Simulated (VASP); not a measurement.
A run of VASP 6.6.1 is set up as follows.

File INCAR:

```
PREC = Accurate ; ENCUT = 600
EDIFF = 1E-7 ; ISMEAR = 1
SIGMA = 0.0257 ; LREAL = F
LASPH = T ; NELM = 120
ALGO = Normal ; ISIF = 3
LWAVE = F ; LCHARG = F
GGA = PE ; IBRION = 2
NSW = 60 ; EDIFFG = -0.01
GGA_COMPAT = F ; NELMIN = 4
```

File KPOINTS:

```
Automatic mesh
0
Gamma
  6 6 5
```

File POSCAR:

```
GaC2N
1.0
    2.8290750000      0.0000000000      0.0000000000
    0.0000000000      2.8004260000      0.0000000000
    0.0000000000      0.0000000000      4.0143090000
Ga C N
1 2 1
Direct
    0.5000000000      0.0000000000      0.1240000000
    0.0000000000      0.0000000000      0.8660000000
    0.0000000000      0.5000000000      0.6310000000
    0.5000000000      0.5000000000      0.3800000000
```

Potentials or basis: VASP PAW PBE potentials, release 64 (Ga_d, C, N).

Run with:

```bash
$ cat potpaw_PBE.64/Ga_d/POTCAR potpaw_PBE.64/C/POTCAR potpaw_PBE.64/N/POTCAR > POTCAR
$ mpirun -np 1 vasp_std > vasp.out
```

(1) Predict the relaxed volume.

(2) Estimate the relaxed cell.

Answers

(1) 8.55 Å³/atom.

(2) a = 2.850 Å, b = 2.724 Å, c = 4.407 Å, α = 90.00°, β = 90.00°, γ = 90.00°.

Caveat: the k points lie up to 0.38 Å⁻¹ apart in the final cell.

Run time: the PBE cell relaxation behind this (4 atoms in its input) needed 3 min (wall time) on one MPI rank of Intel Xeon 8481C. The host was shared with other jobs.
